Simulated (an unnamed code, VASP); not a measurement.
**One calculation of BAs, two programs**

```
B As
1.0
     4.29627    0.00000    0.00000
     0.00000    4.29627    0.00000
     0.00000    0.00000   12.98153
B As
8 8
Direct
  0.43203 0.88390 0.93858
  0.38390 0.06797 0.18858
  0.06797 0.38390 0.81142
  0.88390 0.43203 0.06142
  0.56797 0.11610 0.43858
  0.61610 0.93203 0.68858
  0.93203 0.61610 0.31142
  0.11610 0.56797 0.56142
  0.06797 0.61610 0.93858
  0.11610 0.43203 0.18858
  0.43203 0.11610 0.81142
  0.61610 0.06797 0.06142
  0.93203 0.38390 0.43858
  0.88390 0.56797 0.68858
  0.56797 0.88390 0.31142
  0.38390 0.93203 0.56142
```

Alike in both runs: task single point; functional PBE; k mesh 4 × 4 × 2; occupations gaussian, width 0.1 eV; no spin polarisation.

|  | VASP | unnamed code |
| --- | --- | --- |
| version | VASP 6.6.1 | unnamed code |
| potentials or method | VASP PAW PBE potentials, release 64 (B, As) | scalar-relativistic, plane waves, PAW |
| plane-wave cutoff (eV) | 520 | 420 |
| valence electrons in the cell | 64 | 144 |

|  | VASP | unnamed code | unnamed code less VASP |
| --- | --- | --- | --- |
| gap on the k mesh at the Fermi level (eV) | none | none | - |
| pressure (GPa) | 13.4 | 12.7 | -0.79 |
| traceless stress, the component that is largest in VASP (GPa) | 12.82 | 12.49 | -0.336 |
| rms of the force components (eV/Å) | 0.488 | 0.476 | -0.0119 |

Atom by atom the forces differ by 0.022 eV/Å (rms over components). A gap of «none» marks a metal or a gap that the smearing closes. VASP's potentials hold 64 valence electrons a cell and the unnamed code's 144, so a difference there can come from the potentials and not from the codes.

The k mesh is coarse, so the values compare programs but aren't converged.

How long it took:

- unnamed code: 21 s of wall time on 1 thread of an Arm Neoverse V1, started by `dft run input.yaml --threads 1 --pin off --max-ram 2560MiB --backend cpu --events-out ev --progress --plain --runs-dir out`.

Each run was timed once on a shared host, so it is rough. A run may also have computed things that aren't shown. The unnamed code was a development build.
